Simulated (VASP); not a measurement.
# KTaO3 (P4/mmm) in VASP: single point with r2SCAN

Aim: the single point of KTaO3 with r2SCAN.

Program: VASP 6.6.1. These are calculated values, not measurements. Logs are shortened: lines on timing, memory, paths and dates and some standing lists are left out, and cuts for length are marked.

## (1) The cell of the first run

Symmetry: P4/mmm, No. 123, tetragonal system. Conventional cell: a = 3.988 Å, b = 3.988 Å, c = 3.789 Å, α = 90.00°, β = 90.00°, γ = 90.00°. K (site symmetry 4/mmm) has 12 O at 2.75 to 2.82 Å and 8 Ta at 3.40 Å within 3.6 Å. Ta (site symmetry 4/mmm) has 6 O at 1.89 to 1.99 Å within 2.5 Å. O (site symmetry mmm) has 2 Ta at 1.99 Å within 2.6 Å. O (site symmetry 4/mmm) has 2 Ta at 1.89 Å within 2.5 Å.

## (2) Single point, r2SCAN (strain +0.000 along x and y, -0.050 along z)

Contents of POSCAR:

```
KTaO3
1.0
    3.9883000000      0.0000000000      0.0000000000
    0.0000000000      3.9883000000      0.0000000000
    0.0000000000      0.0000000000      3.7888850000
K Ta O
1 1 3
Direct
    0.5000000000      0.5000000000      0.5000000000
    0.0000000000      0.0000000000      0.0000000000
    0.5000000000      0.0000000000      0.0000000000
    0.0000000000      0.5000000000      0.0000000000
    0.0000000000      0.0000000000      0.5000000000
```

Contents of INCAR.step1:

```
PREC = Accurate
ENCUT = 770
ISMEAR = 0
SIGMA = 0.05
LREAL = F
LASPH = T
NELM = 120
NBANDS = 28
GGA = PE
ALGO = Normal
EDIFF = 1E-5
LWAVE = T
LCHARG = F
GGA_COMPAT = F
```

Contents of INCAR.step2:

```
PREC = Accurate
ENCUT = 770
EDIFF = 1E-6
ISMEAR = 0
SIGMA = 0.05
LREAL = F
LASPH = T
NELM = 120
ALGO = Normal
ISIF = 2
LWAVE = F
LCHARG = F
METAGGA = R2SCAN
LMIXTAU = T
NBANDS = 28
ISTART = 1
GGA_COMPAT = F
```

Contents of KPOINTS:

```
regular mesh
0
Gamma
  6 6 6
```

Potentials or basis: VASP PAW PBE potentials, release 64 (K_sv, Ta_sv_GW, O).

The run is started by

```bash
> cat potpaw_PBE.64/K_sv/POTCAR potpaw_PBE.64/Ta_sv_GW/POTCAR potpaw_PBE.64/O/POTCAR > POTCAR
> cp INCAR.step1 INCAR
> mpirun -np 1 vasp_std > vasp.out
> cp INCAR.step2 INCAR
> mpirun -np 1 vasp_std > vasp.out
```

OUTCAR:

```text
PREC = Accurate
   ENCUT = 770
   EDIFF = 1E-6
   ISMEAR = 0
   LREAL = F
   LASPH = T
   NELM = 120
   ISIF = 2
   METAGGA = R2SCAN
   ISTART = 1

 ion  position               nearest neighbor table
   1  0.500  0.500  0.500-   3 2.75   4 2.75   3 2.75   4 2.75   3 2.75   3 2.75   4 2.75   4 2.75
                             5 2.82   5 2.82   5 2.82   5 2.82   2 3.40   2 3.40   2 3.40   2 3.40
   2  0.000  0.000  0.000-   5 1.89   5 1.89   3 1.99   4 1.99   4 1.99   3 1.99   1 3.40   1 3.40
                             1 3.40   1 3.40   1 3.40   1 3.40   1 3.40   1 3.40
   3  0.500  0.000  0.000-   2 1.99   2 1.99   1 2.75   1 2.75   1 2.75   1 2.75
   4  0.000  0.500  0.000-   2 1.99   2 1.99   1 2.75   1 2.75   1 2.75   1 2.75
   5  0.000  0.000  0.500-   2 1.89   2 1.89   1 2.82   1 2.82   1 2.82   1 2.82

  LATTYP: Found a simple tetragonal cell.
 ALAT       =     3.9883000000
 C/A-ratio  =     0.9500000000

  Lattice vectors:

 A1 = (   3.9883000000,   0.0000000000,   0.0000000000)
 A2 = (   0.0000000000,   3.9883000000,   0.0000000000)
 A3 = (   0.0000000000,   0.0000000000,   3.7888850000)

Analysis of symmetry for initial positions (statically):
=====================================================================
 Subroutine PRICEL returns:
 Original cell was already a primitive cell.

 Routine SETGRP: Setting up the symmetry group for a
 simple tetragonal supercell.

 Subroutine GETGRP returns: Found 16 space group operations
 (whereof 16 operations were pure point group operations)
 out of a pool of 16 trial point group operations.

The static configuration has the point symmetry D_4h.

Analysis of symmetry for dynamics (positions and initial velocities):
=====================================================================
 Subroutine PRICEL returns:
 Original cell was already a primitive cell.

 Routine SETGRP: Setting up the symmetry group for a
 simple tetragonal supercell.

 Subroutine GETGRP returns: Found 16 space group operations
 (whereof 16 operations were pure point group operations)
 out of a pool of 16 trial point group operations.

The dynamic configuration has the point symmetry D_4h.

 Subroutine INISYM returns: Found 16 space group operations
 (whereof 16 operations are pure point group operations),
 and found     1 'primitive' translations

----------------------------------------------------------------------------------------

                                     Primitive cell

  volume of cell :      60.2680

  direct lattice vectors                    reciprocal lattice vectors
     3.988300000  0.000000000  0.000000000     0.250733395  0.000000000  0.000000000
     0.000000000  3.988300000  0.000000000     0.000000000  0.250733395  0.000000000
     0.000000000  0.000000000  3.788885000     0.000000000  0.000000000  0.263929890

  length of vectors
     3.988300000  3.988300000  3.788885000     0.250733395  0.250733395  0.263929890

  position of ions in fractional coordinates (direct lattice)
     0.500000000  0.500000000  0.500000000
     0.000000000  0.000000000  0.000000000
     0.500000000  0.000000000  0.000000000
     0.000000000  0.500000000  0.000000000
     0.000000000  0.000000000  0.500000000

  ion indices of the primitive-cell ions
   primitive index   ion index
                 1           1
                 2           2
                 3           3
                 4           4
                 5           5

----------------------------------------------------------------------------------------

 KPOINTS: regular mesh

Automatic generation of k-mesh.
 Grid dimensions read from file:
 generate k-points for:    6    6    6

 Generating k-lattice:

  Cartesian coordinates                     Fractional coordinates (reciprocal lattice)
     0.041788899  0.000000000  0.000000000     0.166666667  0.000000000  0.000000000
     0.000000000  0.041788899  0.000000000     0.000000000  0.166666667  0.000000000
     0.000000000  0.000000000  0.043988315     0.000000000  0.000000000  0.166666667

  Length of vectors
     0.041788899  0.041788899  0.043988315

  Shift w.r.t. Gamma in fractional coordinates (k-lattice)
     0.000000000  0.000000000  0.000000000

 Subroutine IBZKPT returns following result:
 ===========================================

 Found     40 irreducible k-points:

 Following reciprocal coordinates:
            Coordinates               Weight
  0.000000  0.000000  0.000000      1.000000
  0.166667  0.000000  0.000000      4.000000
  0.333333  0.000000  0.000000      4.000000
  0.500000  0.000000  0.000000      2.000000
  0.166667  0.166667  0.000000      4.000000
  0.333333  0.166667  0.000000      8.000000
[... 16 lines left out ...]
  0.333333  0.000000  0.333333      8.000000
  0.500000  0.000000  0.333333      4.000000
 [... further k-points ...]
   k-points           NKPTS =     40   k-points in BZ     NKDIM =     40   number of bands    NBANDS=     28
   number of dos      NEDOS =    301   number of ions     NIONS =      5
   total plane-waves  NPLWV =  46656
   dimension x,y,z NGX =    36 NGY =   36 NGZ =   36
   dimension x,y,z NGXF=    72 NGYF=   72 NGZF=   72
   ions per type =               1   1   3
   NGX,Y,Z   is equivalent  to a cutoff of  15.01, 15.01, 15.80 a.u.
   NGXF,Y,Z  is equivalent  to a cutoff of  30.01, 30.01, 31.59 a.u.
 SYSTEM =  unknown system
   PREC   = accura    normal or accurate (medium, high low for compatibility)
   ISTART =      1    job   : 0-new  1-cont  2-samecut
   ICHARG =      0    charge: 1-file 2-atom 10-const
   ISPIN  =      1    spin polarized calculation?
   LNONCOLLINEAR =      F non collinear calculations
   LSORBIT =      F    spin-orbit coupling
   LASPH  =      T    aspherical Exc in radial PAW
   ENCUT  =  770.0 eV  56.59 Ry    7.52 a.u.   9.02  9.02  8.57*2*pi/ulx,y,z
   NELM   =    120;   NELMIN=  2; NELMDL=  0     # of ELM steps
   EDIFF  = 0.1E-05   stopping-criterion for ELM
   LREAL  =      F    real-space projection
   EDIFFG = 0.1E-04   stopping-criterion for IOM
   NSW    =      0    number of steps for IOM
   IBRION =     -1    ionic relax: 0-MD 1-quasi-New 2-CG
   NFREE  =      0    steps in history (QN), initial steepest desc. (CG)
   ISIF   =      2    stress and relaxation
   ISYM   =      2    0-nonsym 1-usesym 2-fastsym
   POTIM  = 0.5000    time-step for ionic-motion
   TEBEG  =    0.0;   TEEND  =   0.0 temperature during run
   PSTRESS=    0.0 pullay stress
   NELECT =      40.0000    total number of electrons
   NUPDOWN=      -1.0000    fix difference up-down
   EMIN   =  10.00;   EMAX   =-10.00  energy-range for DOS
   EFERMI =   0.00;   METHOD = LEGACY
   ISMEAR =     0;   SIGMA  =   0.05  broadening in eV -4-tet -1-fermi 0-gaus
   EFERMI_NEDOS =   21; number of points for ismear=-14 and -15
   IALGO  =     38    algorithm
   IMIX   =      4    mixing-type and parameters
     AMIX     =   0.40;   BMIX     =  1.00
     AMIX_MAG =   1.60;   BMIX_MAG =  1.00
  volume/ion in A,a.u.               =      12.05        81.34
  Fermi-wavevector in a.u.,A,eV,Ry     =   1.428014  2.698555 27.745328  2.039224
  Thomas-Fermi vector in A             =   2.548122
   LORBIT       =      0    0 simple, 1 ext, 2 COOP (PROOUT), +10 PAW based schemes
   METAGGA = R2SCAN    functional components
   LHFCALC =     F    Hartree Fock is set to
   AEXX    =    0.0000 exact exchange contribution
   IVDW    =     0    specifies the selected vdW correction
   LEPSILON=     F    determine dielectric tensor
   LRPA    =     F    only Hartree local field effects (RPA)
 non-spin polarized calculation
 Gauss-broadening in eV      SIGMA  =   0.05
  energy-cutoff  :      770.00
  volume of cell :       60.27
 maximum number of plane-waves:      2944
   NGX = 19   NGY = 19   NGZ = 17

 number of electron      39.9999999 magnetization

 Free energy of the ion-electron system (eV)
  ---------------------------------------------------
  ext. energy  EPLUGINS =         0.00000000
  ---------------------------------------------------
  free energy    TOTEN  =       -89.51992946 eV

  energy without entropy =      -89.51992946  energy(sigma->0) =      -89.51992946

 E-fermi :   3.7299     XC(G=0): -11.9450

 val. band max:        3.2967980265   @ k =   0.5000   0.5000   0.5000
 cond. band min:       5.9346879776   @ k =   0.0000   0.0000   0.0000
 fundamental gap:      2.6378899511
 Fermi energy:         3.7298676622

 k-point     1 :       0.0000    0.0000    0.0000
  band No.  band energies     occupation
      1     -65.9292      2.00000
      2     -31.7833      2.00000
      3     -31.6535      2.00000
      4     -31.6535      2.00000
      5     -25.1383      2.00000
      6     -15.7368      2.00000
[... 20 lines left out ...]
     27      11.8952      0.00000
     28      12.0707      0.00000

 k-point     2 :       0.1667    0.0000    0.0000
  band No.  band energies     occupation
      1     -65.9290      2.00000
      2     -31.7824      2.00000
      3     -31.6803      2.00000
      4     -31.6525      2.00000
      5     -25.1299      2.00000
      6     -15.7298      2.00000
[... 20 lines left out ...]
     27      12.2493      0.00000
     28      12.4860      0.00000

 k-point     3 :       0.3333    0.0000    0.0000
  band No.  band energies     occupation
      1     -65.9286      2.00000
      2     -31.7806      2.00000
      3     -31.7332      2.00000
      4     -31.6507      2.00000
      5     -25.1132      2.00000
      6     -15.7381      2.00000
[... 20 lines left out ...]
     27      13.1971      0.00000
     28      14.1581      0.00000

 k-point     4 :       0.5000    0.0000    0.0000
  band No.  band energies     occupation
      1     -65.9285      2.00000
      2     -31.7797      2.00000
      3     -31.7593      2.00000
      4     -31.6497      2.00000
      5     -25.1049      2.00000
      6     -15.7486      2.00000
[... 578 lines left out ...]
     27      13.6816      0.00000
     28      14.7709      0.00000

 k-point    23 :       0.3333    0.0000    0.3333
  band No.  band energies     occupation
      1     -65.9274      2.00000
      2     -31.9302      2.00000
      3     -31.7263      2.00000
      4     -31.6449      2.00000
      5     -25.0907      2.00000
      6     -14.8604      2.00000
[... 20 lines left out ...]
     27      14.6110      0.00000
     28      15.1591      0.00000

 k-point    24 :       0.5000    0.0000    0.3333
  band No.  band energies     occupation
      1     -65.9272      2.00000
      2     -31.9290      2.00000
      3     -31.7520      2.00000
      4     -31.6440      2.00000
      5     -25.0862      2.00000
      6     -14.8309      2.00000
[... 20 lines left out ...]
     27      15.1268      0.00000
     28      15.5767      0.00000

 [... further k-points ...]

------------------------ aborting loop because EDIFF is reached ----------------------------------------

  FORCE on cell =-STRESS in cart. coord.  units (eV):
  Direction    XX          YY          ZZ          XY          YZ          ZX
  --------------------------------------------------------------------------------------
  -------------------------------------------------------------------------------------
  Total        1.9833814      1.9833814     11.8075806      0.0000000     -0.0000000      0.0000000
  in kB       52.7265989     52.7265989    313.8950308      0.0000000     -0.0000000      0.0000000
  external PRESSURE =     139.7827429 kB  Pullay stress =       0.0000000 kB

 VOLUME and BASIS-vectors are now :
 -----------------------------------------------------------------------------
  energy-cutoff  :      770.00
  volume of cell :       60.27
      direct lattice vectors                 reciprocal lattice vectors
     3.988300000  0.000000000  0.000000000     0.250733395  0.000000000  0.000000000
     0.000000000  3.988300000  0.000000000     0.000000000  0.250733395  0.000000000
     0.000000000  0.000000000  3.788885000     0.000000000  0.000000000  0.263929890

 POSITION                                       TOTAL-FORCE (eV/Angst)
 -----------------------------------------------------------------------------------
      1.99415      1.99415      1.89444         0.000000      0.000000      0.000000
      0.00000      0.00000      0.00000         0.000000      0.000000      0.000000
      1.99415      0.00000      0.00000         0.000000      0.000000      0.000000
      0.00000      1.99415      0.00000         0.000000      0.000000      0.000000
      0.00000      0.00000      1.89444         0.000000      0.000000      0.000000
 -----------------------------------------------------------------------------------
    total drift:                                0.000000      0.000000     -0.000000

  FREE ENERGIE OF THE ION-ELECTRON SYSTEM (eV)
  ---------------------------------------------------
  free  energy   TOTEN  =       -89.5199294636 eV

  energy  without entropy=      -89.5199294636  energy(sigma->0) =      -89.51992946
```

Run time: 3.8 min. Hardware: 1 thread of Intel Xeon Platinum 8488C (Sapphire Rapids), shared host; peak memory 0.3 GiB.

What came out:

```
Free energy            : -89.5199 eV
Pressure               : 14.0 GPa
Band gap on the k mesh : 2.64 eV (least direct gap 3.25 eV)
```

Caveat: the cell differs from its parent crystal (strain +0.000 along x and y, -0.050 along z); the stress differs along the axes, from 5 to 31 GPa; the PAW data sets were made with another functional, which shifts forces and pressure a little; spin-orbit coupling is left out, which moves the levels of the heavy elements. A k mesh can miss the band edges.
